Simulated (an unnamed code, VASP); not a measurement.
Li: VASP beside the unnamed code

File INCAR:

```
  ALGO = Fast
  EDIFF = 1E-6
  EDIFFG = -0.005
  ENCUT = 600
  IBRION = 2
  ISIF = 3
  ISMEAR = 0
  LASPH = True
  LCHARG = False
  LREAL = False
  LWAVE = False
  NELM = 60
  NSW = 70
  PREC = Accurate
  SIGMA = 0.1
```

KPOINTS

```
k-points
0
Gamma
  16 16 16
```

POSCAR

```
Li
1.0
    0.0000000000      2.1598522090      2.1598522090
    2.1598522090      0.0000000000      2.1598522090
    2.1598522090      2.1598522090      0.0000000000
Li
1
Direct
    0.0000000000      0.0000000000      0.0000000000
```

Input for the unnamed code:

```yaml
crystal:
  lattice:
    - [0.0, 2.159852209, 2.159852209]
    - [2.159852209, 0.0, 2.159852209]
    - [2.159852209, 2.159852209, 0.0]
  atoms:
    - { symbol: Li, position: [0.0, 0.0, 0.0] }
basis:
  ecutwfc: 420
kpoints:
  mp_grid: { grid: [16, 16, 16] }
hamiltonian:
  xc: lda
scf:
  occupations: { method: gaussian, width: 0.1 }
output:
  forces: true
  stress: true
  eigenvalues: true
relax:
  adjacent_minimum: "off"
  f_tol: 0.005
  max_steps: 50
  cell: { stress_tol: 0.05 }
```

Alike in both runs: task relaxation of cell and atoms; functional LDA; k mesh 16 × 16 × 16; occupations gaussian, width 0.1 eV; no spin polarisation.

|  | VASP | unnamed code |
| --- | --- | --- |
| version | VASP 6.6.1 | unnamed code |
| potentials or method | VASP PAW LDA potentials, release 64 (Li_sv) | scalar-relativistic, plane waves, PAW |
| plane-wave cutoff (eV) | 600 | 420 |
| valence electrons in the cell | 3 | 3 |

|  | VASP | unnamed code | unnamed code less VASP |
| --- | --- | --- | --- |
| gap on the k mesh at the Fermi level, each at its own relaxed structure (eV) | none | none | - |
| relaxed volume (Å³/atom) | 18.71 | 18.88 | +0.174 |
| relaxed length of the cell vector where the two differ most in proportion (Å) | 2.980 | 2.989 | +0.0092 |

LDA's correlation is that of Perdew and Zunger in VASP and of Perdew and Wang (1992) in the unnamed code. A gap of «none» marks a metal or a gap that the smearing closes.

Noted on VASP's run: the cutoff is under 1.25 times that of the potentials, so the pressure is a little rough.

Time and hardware:

|  | VASP | unnamed code |
| --- | --- | --- |
| wall time | not given | 4.5 s |
| run on | 1 core | 1 thread |
| processor | Intel Xeon Platinum 8259CL (Skylake/Cascade Lake) | Arm Neoverse V2 |
| launch command | `mpirun -np 1 vasp_std > vasp.out` | `dft run input.yaml --threads 1 --pin off --max-ram 2560MiB --backend cpu --events-out ev --progress --plain --runs-dir out` |

Each time is that of a single run on a host shared with other jobs, which can slow it. The unnamed code's time covers its whole relaxation, of 4 steps. The unnamed code was a development build.
